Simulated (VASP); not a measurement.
# Hf8ClO15 (a cell with a defect): single point with PBE

The system is Hf8ClO15 (a cell with a defect).

```
CELL_PARAMETERS angstrom
0.00000 5.11500 5.11500
5.11500 0.00000 5.11500
5.11500 5.11500 0.00000
ATOMIC_POSITIONS crystal
Hf 0.99064 0.99064 0.99064
Hf 0.99064 0.99064 0.52808
Hf 0.99064 0.52808 0.99064
Hf 0.99467 0.50178 0.50178
Hf 0.52808 0.99064 0.99064
Hf 0.50178 0.99467 0.50178
Hf 0.50178 0.50178 0.99467
Hf 0.50178 0.50178 0.50178
Cl 0.12500 0.12500 0.12500
O 0.12136 0.12136 0.62864
O 0.12136 0.62864 0.12136
O 0.12136 0.62864 0.62864
O 0.62864 0.12136 0.12136
O 0.62864 0.12136 0.62864
O 0.62864 0.62864 0.12136
O 0.62500 0.62500 0.62500
O 0.37500 0.37500 0.37500
O 0.37954 0.37954 0.87046
O 0.37954 0.87046 0.37954
O 0.37954 0.87046 0.87046
O 0.87046 0.37954 0.37954
O 0.87046 0.37954 0.87046
O 0.87046 0.87046 0.37954
O 0.87500 0.87500 0.87500
```

| Quantity | Value |
| --- | --- |
| Program | VASP 6.6.1 |
| Task | single point |
| Functional | PBE |
| Potentials or basis | VASP PAW PBE potentials, release 64 (Hf_pv, Cl, O) |
| Cutoff | 520 eV |
| k mesh | 3 × 3 × 3 |
| Occupations | fermi-dirac, width 0.01 eV |
| Spin | collinear spin |
| Starting moments | [0.0, 0.0, 0.0, 0.0, 0.0, 0.0, 0.0, 0.0, 1.0, 0.0, 0.0, 0.0, 0.0, 0.0, 0.0, 0.0, 0.0, 0.0, 0.0, 0.0, 0.0, 0.0, 0.0, 0.0] μB |

```yaml
Pressure: 6.9 GPa
Largest_force: 0.115 eV/Å
Net_moment: 0.63 μB per cell
Site_moments: Hf +0.10, +0.01 (each value once); Cl -0.01; O +0.00, -0.00 (each value once) μB
Valence_electrons_inside_the_program's_atomic_spheres: Hf 8.42, 8.17 (each value once); Cl 5.38; O 5.11, 5.12, 5.07, 5.09, 5.22 (each value once)
```

Forces in eV/Å, atoms in the order of the input:
```
Hf  -0.066 -0.066 -0.066
Hf   0.066  0.066 -0.066
Hf   0.066 -0.066  0.066
Hf   0.023 -0.023 -0.023
Hf  -0.066  0.066  0.066
Hf  -0.023  0.023 -0.023
Hf  -0.023 -0.023  0.023
Hf   0.023  0.023  0.023
Cl   0.000  0.000  0.000
O    0.000  0.000 -0.036
O    0.000 -0.036  0.000
O    0.036  0.000  0.000
O   -0.036  0.000  0.000
O    0.000  0.036  0.000
O    0.000  0.000  0.036
O    0.000  0.000  0.000
O    0.000  0.000  0.000
O    0.000  0.000  0.022
O    0.000  0.022  0.000
O   -0.022  0.000  0.000
O    0.022  0.000  0.000
O    0.000 -0.022  0.000
O    0.000  0.000 -0.022
O    0.000  0.000  0.000
```

Levels at points of the mesh, in eV from the Fermi level:
Spin up:
```csv
k point,band 85,band 86,band 87,band 88,band 89,band 90,band 91,band 92,band 93,band 94
"(0.00, 0.00, 0.00)",-4.40,-3.79,-3.79,-3.79,-0.41,-0.41,-0.41,-0.15,-0.15,0.68
```
Spin down:
| k point | band 84 | band 85 | band 86 | band 87 | band 88 | band 89 | band 90 | band 91 | band 92 | band 93 |
| --- | --- | --- | --- | --- | --- | --- | --- | --- | --- | --- |
| (0.00, 0.00, 0.00) | -4.39 | -4.39 | -3.78 | -3.78 | -3.78 | -0.30 | -0.30 | -0.30 | -0.05 | -0.05 |

Run time: 20 min on 1 thread of Intel Xeon 8481C, with other jobs on the host, peak memory 0.6 GiB.

Caveat: spin-orbit coupling is left out, which moves the levels of the heavy elements.
